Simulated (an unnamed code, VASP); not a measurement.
One calculation of GeCl2, two programs

```
CELL_PARAMETERS angstrom
0.00000 5.78556 5.78556
5.78556 0.00000 5.78556
5.78556 5.78556 0.00000
ATOMIC_POSITIONS crystal
Ge 0.75000 0.75000 0.75000
Ge 0.50000 0.50000 0.50000
Cl 0.62500 0.62500 0.62500
Cl 0.62500 0.62500 0.12500
Cl 0.62500 0.12500 0.62500
Cl 0.12500 0.62500 0.62500
```

Alike in both runs: functional PBE; k mesh 4 × 4 × 4; occupations gaussian, width 0.1 eV; no spin polarisation.

The unnamed code relaxed the structure, and its values are those at the end. VASP's run is a single point on that final structure, the one shown.

```csv
,VASP,unnamed code
version,VASP 6.6.1,unnamed code
potentials or method,"VASP PAW PBE potentials, release 64 (Ge_d, Cl)","scalar-relativistic, plane waves, PAW"
plane-wave cutoff (eV),520,420
valence electrons in the cell,56,56
```

```csv
,VASP,unnamed code,unnamed code less VASP
gap on the k mesh at the Fermi level (eV),0.53,0.53,-0.003
least direct gap on the mesh (eV),0.53,0.53,-0.003
pressure (GPa),0.2,0.2,+0.02
```

Time and hardware:

- unnamed code: 61 s of wall time on 1 thread of an Arm Neoverse V1, started by `dft run input.yaml --threads 1 --pin off --max-ram 2048MiB --backend cpu --events-out ev --progress --plain --runs-dir out`.

Each run was timed once on a shared host, so it is rough. The unnamed code's time covers its whole relaxation, of 12 steps. The unnamed code was a development build.
